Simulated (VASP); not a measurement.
# CoH4 (P6/mmm) in VASP: relaxation of cell and atoms with PBE

Aim: the relaxation of cell and atoms of CoH4 with PBE.

Everything below comes from runs of VASP 6.6.1. Logs are shortened: lines on timing, memory, paths and dates and some standing lists are left out, and cuts for length are marked.

## 1. The cell of the first run

The structure is hexagonal, space group P6/mmm (No. 191). The conventional cell has a = 2.635 Å, b = 2.635 Å, c = 5.717 Å, α = 90.00°, β = 90.00°, γ = 120.00°. Within 2.4 Å of Co (site symmetry 6/mmm) lie 12 H at 1.80 Å. H (site symmetry 3m) has 4 H at 1.52 to 1.93 Å and 3 Co at 1.80 Å within 2.0 Å.

The cell was generated, and may not be a known phase.

## 2. Relaxation of cell and atoms, PBE

File INCAR:

```
SYSTEM = CoH4
PREC = Accurate ; ENCUT = 690
EDIFF = 1E-7 ; ISMEAR = 0
SIGMA = 0.1 ; LREAL = .FALSE.
LASPH = .TRUE. ; NELM = 120
ALGO = Normal ; ISIF = 3
LWAVE = .FALSE. ; LCHARG = .FALSE.
GGA = PE ; IBRION = 2
NSW = 100 ; EDIFFG = -0.01
GGA_COMPAT = .FALSE. ; NELMIN = 4
```

File KPOINTS:

```
regular mesh
0
G
  18 18 8
  0 0 0
```

File POSCAR:

```
CoH4
1.0
    2.6348480565      0.0000000000      0.0000000000
   -1.3174240282      2.2818453520      0.0000000000
    0.0000000000      0.0000000000      5.7165446511
Co H
1 4
Direct
    0.0000000000      0.0000000000      0.0000000000
    0.3333333333      0.6666666667      0.1691321579
    0.3333333333      0.6666666667      0.8308678421
    0.6666666667      0.3333333333      0.8308678421
    0.6666666667      0.3333333333      0.1691321579
```

Potentials or basis: VASP PAW PBE potentials, release 64 (Co_sv, H).

Run with:

```
$ cat potpaw_PBE.64/Co_sv/POTCAR potpaw_PBE.64/H/POTCAR > POTCAR
$ mpirun -np 1 vasp_std > vasp.out
```

OUTCAR:

```text
SYSTEM = CoH4
   PREC = Accurate
   ENCUT = 690
   EDIFF = 1E-7
   ISMEAR = 0
   LREAL = .FALSE.
   LASPH = .TRUE.
   NELM = 120
   ISIF = 3
   GGA = PE
   IBRION = 2
   NSW = 100
   EDIFFG = -0.01
   NELMIN = 4

 ion  position               nearest neighbor table
   1  0.000  0.000  0.000-
   2  0.333  0.667  0.169-
   3  0.333  0.667  0.831-
   4  0.667  0.333  0.831-
   5  0.667  0.333  0.169-

  LATTYP: Found a hexagonal cell.
 ALAT       =     2.6348480565
 C/A-ratio  =     2.1695917672

  Lattice vectors:

 A1 = (   2.6348480565,   0.0000000000,   0.0000000000)
 A2 = (  -1.3174240282,   2.2818453520,   0.0000000000)
 A3 = (   0.0000000000,   0.0000000000,   5.7165446511)

Analysis of symmetry for initial positions (statically):
=====================================================================
 Subroutine PRICEL returns:
 Original cell was already a primitive cell.

 Routine SETGRP: Setting up the symmetry group for a
 hexagonal supercell.

 Subroutine GETGRP returns: Found 24 space group operations
 (whereof 24 operations were pure point group operations)
 out of a pool of 24 trial point group operations.

The static configuration has the point symmetry D_6h.

Analysis of symmetry for dynamics (positions and initial velocities):
=====================================================================
 Subroutine PRICEL returns:
 Original cell was already a primitive cell.

 Routine SETGRP: Setting up the symmetry group for a
 hexagonal supercell.

 Subroutine GETGRP returns: Found 24 space group operations
 (whereof 24 operations were pure point group operations)
 out of a pool of 24 trial point group operations.

The dynamic configuration has the point symmetry D_6h.

 Subroutine INISYM returns: Found 24 space group operations
 (whereof 24 operations are pure point group operations),
 and found     1 'primitive' translations

----------------------------------------------------------------------------------------

                                     Primitive cell

  volume of cell :      34.3697

  direct lattice vectors                    reciprocal lattice vectors
     2.634848057  0.000000000  0.000000000     0.379528526  0.219120897  0.000000000
    -1.317424028  2.281845352  0.000000000     0.000000000  0.438241794  0.000000000
     0.000000000  0.000000000  5.716544651     0.000000000  0.000000000  0.174930847

  length of vectors
     2.634848057  2.634848056  5.716544651     0.438241794  0.438241794  0.174930847

  position of ions in fractional coordinates (direct lattice)
     0.000000000  0.000000000  0.000000000
     0.333333333  0.666666667  0.169132158
     0.333333333  0.666666667  0.830867842
     0.666666667  0.333333333  0.830867842
     0.666666667  0.333333333  0.169132158

  ion indices of the primitive-cell ions
   primitive index   ion index
                 1           1
                 2           2
                 3           3
                 4           4
                 5           5

----------------------------------------------------------------------------------------

 KPOINTS: regular mesh

Automatic generation of k-mesh.
 Grid dimensions read from file:
 generate k-points for:   18   18    8

 Generating k-lattice:

  Cartesian coordinates                     Fractional coordinates (reciprocal lattice)
     0.021084918  0.012173383  0.000000000     0.055555556  0.000000000  0.000000000
     0.000000000  0.024346766  0.000000000     0.000000000  0.055555556  0.000000000
     0.000000000  0.000000000  0.021866356     0.000000000  0.000000000  0.125000000

  Length of vectors
     0.024346766  0.024346766  0.021866356

  Shift w.r.t. Gamma in fractional coordinates (k-lattice)
     0.000000000  0.000000000  0.000000000

 Subroutine IBZKPT returns following result:
 ===========================================

 Found    185 irreducible k-points:

 Following reciprocal coordinates:
            Coordinates               Weight
  0.000000  0.000000  0.000000      1.000000
  0.055556  0.000000  0.000000      6.000000
  0.111111  0.000000  0.000000      6.000000
  0.166667 -0.000000  0.000000      6.000000
  0.222222 -0.000000  0.000000      6.000000
  0.277778 -0.000000  0.000000      6.000000
[... 16 lines left out ...]
  0.333333  0.111111  0.000000     12.000000
  0.388889  0.111111  0.000000     12.000000
 [... further k-points ...]
   k-points           NKPTS =    185   k-points in BZ     NKDIM =    185   number of bands    NBANDS=     14
   number of dos      NEDOS =    301   number of ions     NIONS =      5
   total plane-waves  NPLWV =  28800
   dimension x,y,z NGX =    24 NGY =   24 NGZ =   50
   dimension x,y,z NGXF=    48 NGYF=   48 NGZF=  100
   ions per type =               1   4
   NGX,Y,Z   is equivalent  to a cutoff of  15.14, 15.14, 14.54 a.u.
   NGXF,Y,Z  is equivalent  to a cutoff of  30.29, 30.29, 29.08 a.u.
 SYSTEM =  CoH4
   PREC   = accura    normal or accurate (medium, high low for compatibility)
   ISTART =      0    job   : 0-new  1-cont  2-samecut
   ICHARG =      2    charge: 1-file 2-atom 10-const
   ISPIN  =      1    spin polarized calculation?
   LNONCOLLINEAR =      F non collinear calculations
   LSORBIT =      F    spin-orbit coupling
   LASPH  =      T    aspherical Exc in radial PAW
   ENCUT  =  690.0 eV  50.71 Ry    7.12 a.u.   5.64  5.64 12.24*2*pi/ulx,y,z
   NELM   =    120;   NELMIN=  4; NELMDL= -5     # of ELM steps
   EDIFF  = 0.1E-06   stopping-criterion for ELM
   LREAL  =      F    real-space projection
   EDIFFG = -.1E-01   stopping-criterion for IOM
   NSW    =    100    number of steps for IOM
   IBRION =      2    ionic relax: 0-MD 1-quasi-New 2-CG
   NFREE  =      1    steps in history (QN), initial steepest desc. (CG)
   ISIF   =      3    stress and relaxation
   ISYM   =      2    0-nonsym 1-usesym 2-fastsym
   POTIM  = 0.5000    time-step for ionic-motion
   TEBEG  =    0.0;   TEEND  =   0.0 temperature during run
   PSTRESS=    0.0 pullay stress
   NELECT =      21.0000    total number of electrons
   NUPDOWN=      -1.0000    fix difference up-down
   EMIN   =  10.00;   EMAX   =-10.00  energy-range for DOS
   EFERMI =   0.00;   METHOD = LEGACY
   ISMEAR =     0;   SIGMA  =   0.10  broadening in eV -4-tet -1-fermi 0-gaus
   EFERMI_NEDOS =   21; number of points for ismear=-14 and -15
   IALGO  =     38    algorithm
   IMIX   =      4    mixing-type and parameters
     AMIX     =   0.40;   BMIX     =  1.00
     AMIX_MAG =   1.60;   BMIX_MAG =  1.00
  volume/ion in A,a.u.               =       6.87        46.39
  Fermi-wavevector in a.u.,A,eV,Ry     =   1.389172  2.625155 26.256521  1.929800
  Thomas-Fermi vector in A             =   2.513228
   LORBIT       =      0    0 simple, 1 ext, 2 COOP (PROOUT), +10 PAW based schemes
   GGA     = PE    functional components
   LHFCALC =     F    Hartree Fock is set to
   AEXX    =    0.0000 exact exchange contribution
   IVDW    =     0    specifies the selected vdW correction
   LEPSILON=     F    determine dielectric tensor
   LRPA    =     F    only Hartree local field effects (RPA)
 conjugate gradient relaxation of ions
 non-spin polarized calculation
 Gauss-broadening in eV      SIGMA  =   0.10
  energy-cutoff  :      690.00
  volume of cell :       34.37
 maximum number of plane-waves:      1441
 NGX is ok and might be reduce to    24

--------------------------------------- Ionic step        1  -------------------------------------------

 number of electron      21.0000020 magnetization

 Free energy of the ion-electron system (eV)
  ---------------------------------------------------
  ext. energy  EPLUGINS =         0.00000000
  ---------------------------------------------------
  free energy    TOTEN  =       -18.61336888 eV

  energy without entropy =      -18.60750994  energy(sigma->0) =      -18.61043941

------------------------ aborting loop because EDIFF is reached ----------------------------------------

  FORCE on cell =-STRESS in cart. coord.  units (eV):
  Direction    XX          YY          ZZ          XY          YZ          ZX
  --------------------------------------------------------------------------------------
  -------------------------------------------------------------------------------------
  Total       -0.0645690     -0.0645690     -0.0772830     -0.0000000      0.0000000      0.0000000
  in kB       -3.0099502     -3.0099502     -3.6026260     -0.0000000      0.0000000      0.0000000
  external PRESSURE =      -3.2075088 kB  Pullay stress =       0.0000000 kB
[... 98 lines left out ...]
  FREE ENERGIE OF THE ION-ELECTRON SYSTEM (eV)
  ---------------------------------------------------
  free  energy   TOTEN  =       -18.6134920545 eV

  energy  without entropy=      -18.6076333202  energy(sigma->0) =      -18.61056269

 E-fermi :   3.9762     XC(G=0):  -9.5507

 val. band max:        3.9530873537   @ k =   0.3333   0.2222   0.5000
 cond. band min:       3.9763826786   @ k =   0.2778   0.2778   0.0000
 fundamental gap:      0.0232953249
 Fermi energy:         3.9762460225

 k-point     1 :       0.0000    0.0000    0.0000
  band No.  band energies     occupation
      1     -91.0203      2.00000
      2     -54.3634      2.00000
      3     -54.3634      2.00000
      4     -54.1616      2.00000
      5      -9.2169      2.00000
      6      -4.9509      2.00000
      7       0.8641      2.00000
      8       1.7265      2.00000
      9       1.7265      2.00000
     10       3.0452      2.00000
     11       3.0452      2.00000
     12       6.8186      0.00000
     13      10.6575      0.00000
     14      13.6699      0.00000
[... 379 lines left out ...]
      3     -54.4116      2.00000
      4     -54.1372      2.00000
      5      -4.2225      2.00000
      6      -2.8059      2.00000
      7      -2.3041      2.00000
      8       1.5379      2.00000
      9       2.4746      2.00000
     10       3.6347      2.00000
     11       4.5565      0.00000
     12       5.7667      0.00000
     13       7.0299      0.00000
     14      11.1442      0.00000

 [... further k-points ...]

[... ionic steps 4 to 16 ...]

--------------------------------------- Ionic step       17  -------------------------------------------

 number of electron      20.9999999 magnetization

------------------------ aborting loop because EDIFF is reached ----------------------------------------
[... 73 lines left out ...]
--------------------------------------- Ionic step       19  -------------------------------------------

 number of electron      21.0000003 magnetization

 Free energy of the ion-electron system (eV)
  ---------------------------------------------------
  ext. energy  EPLUGINS =         0.00000000
  ---------------------------------------------------
  free energy    TOTEN  =       -18.61811949 eV

  energy without entropy =      -18.61146090  energy(sigma->0) =      -18.61479020

 E-fermi :   4.4026     XC(G=0):  -9.9401

 val. band max:        4.3951816863   @ k =   0.3889   0.2222   0.0000
 cond. band min:       4.4054654748   @ k =   0.3889   0.2222   0.1250
 fundamental gap:      0.0102837885
 Fermi energy:         4.4025895679

 k-point     1 :       0.0000    0.0000    0.0000
  band No.  band energies     occupation
      1     -90.5901      2.00000
      2     -53.9370      2.00000
      3     -53.9370      2.00000
      4     -53.7279      2.00000
      5      -8.8178      2.00000
      6      -4.3822      2.00000
      7       1.2568      2.00000
      8       2.1493      2.00000
      9       2.1493      2.00000
     10       3.4694      2.00000
     11       3.4694      2.00000
     12       7.4192      0.00000
     13      10.9786      0.00000
     14      14.0824      0.00000
[... 423 lines left out ...]
  FREE ENERGIE OF THE ION-ELECTRON SYSTEM (eV)
  ---------------------------------------------------
  free  energy   TOTEN  =       -18.6181194939 eV

  energy  without entropy=      -18.6114609011  energy(sigma->0) =      -18.61479020

 reached required accuracy - stopping structural energy minimisation
```

It took 9 min on 1 thread of Intel Xeon 6975P-C (Granite Rapids), shared host; peak memory 0.29 GiB.

Results:

* Free energy: -18.6181 eV
* Relaxed volume: 6.13 Å³/atom
* Relaxed cell: a = 2.634 Å, b = 2.634 Å, c = 5.099 Å, α = 90.00°, β = 90.00°, γ = 120.00°
* Space group after relaxing (to 0.1 Å): P6/mmm (No. 191)
* Energy gained by relaxing: 1.0 meV/atom
* Ionic steps: 19
* Pressure after relaxing: -0.2 GPa
* Largest force after relaxing: 0.006 eV/Å
* Band gap on the k mesh: zero (an odd number of electrons rules out a gap without spin polarisation)

Forces in eV/Å, atoms in the order of the input:
```
Co   0.000  0.000  0.000
H    0.000  0.000 -0.006
H    0.000  0.000  0.006
H    0.000  0.000  0.006
H    0.000  0.000 -0.006
```

The path:
| step | energy change (eV) | largest force (eV/Å) | pressure (GPa) | volume (Å³) |
| --- | --- | --- | --- | --- |
| 1 | 0.0000 | 0.0043 | -0.32 | 34.37 |
| 2 | -0.0001 | 0.0104 | -0.11 | 34.30 |
| 3 | -0.0001 | 0.0146 | 0.03 | 34.26 |
| 4 | -0.0002 | 0.0136 | 0.02 | 34.23 |
| 5 | -0.0004 | 0.0108 | 0.01 | 34.15 |
| 6 | -0.0008 | 0.0052 | 0.00 | 33.99 |
| 7 | -0.0015 | 0.0054 | -0.06 | 33.67 |
| 8 | -0.0022 | 0.0241 | -0.16 | 33.04 |
| 9 | -0.0028 | 0.0524 | -0.27 | 31.77 |
| 10 | -0.0027 | 0.0336 | -0.18 | 32.49 |
| 11 | -0.0028 | 0.0314 | -0.16 | 32.44 |
| 12 | -0.0031 | 0.0247 | -0.09 | 32.30 |
| 13 | -0.0037 | 0.0111 | 0.10 | 32.01 |
| 14 | -0.0042 | 0.0174 | 0.32 | 31.44 |
| 15 | -0.0042 | 0.0254 | 0.40 | 31.28 |
| 16 | -0.0044 | 0.0198 | 0.11 | 31.11 |
| 17 | -0.0044 | 0.0156 | -0.14 | 30.98 |
| 18 | -0.0046 | 0.0089 | -0.15 | 30.88 |
| 19 | -0.0048 | 0.0057 | -0.19 | 30.64 |

Final structure:
```yaml
crystal:
  lattice:
    - [2.63418, 0.00000, 0.00000]
    - [-1.31709, 2.28126, 0.00000]
    - [0.00000, 0.00000, 5.09900]
  atoms:
    - { symbol: Co, position: [0.00000, 0.00000, 0.00000] }
    - { symbol: H, position: [0.33333, 0.66667, 0.19001] }
    - { symbol: H, position: [0.33333, 0.66667, 0.80999] }
    - { symbol: H, position: [0.66667, 0.33333, 0.80999] }
    - { symbol: H, position: [0.66667, 0.33333, 0.19001] }
```

Caveat: an odd number of electrons without spin polarisation forces a metal; a magnetic or distorted state may lie lower; the run has no spin polarisation.
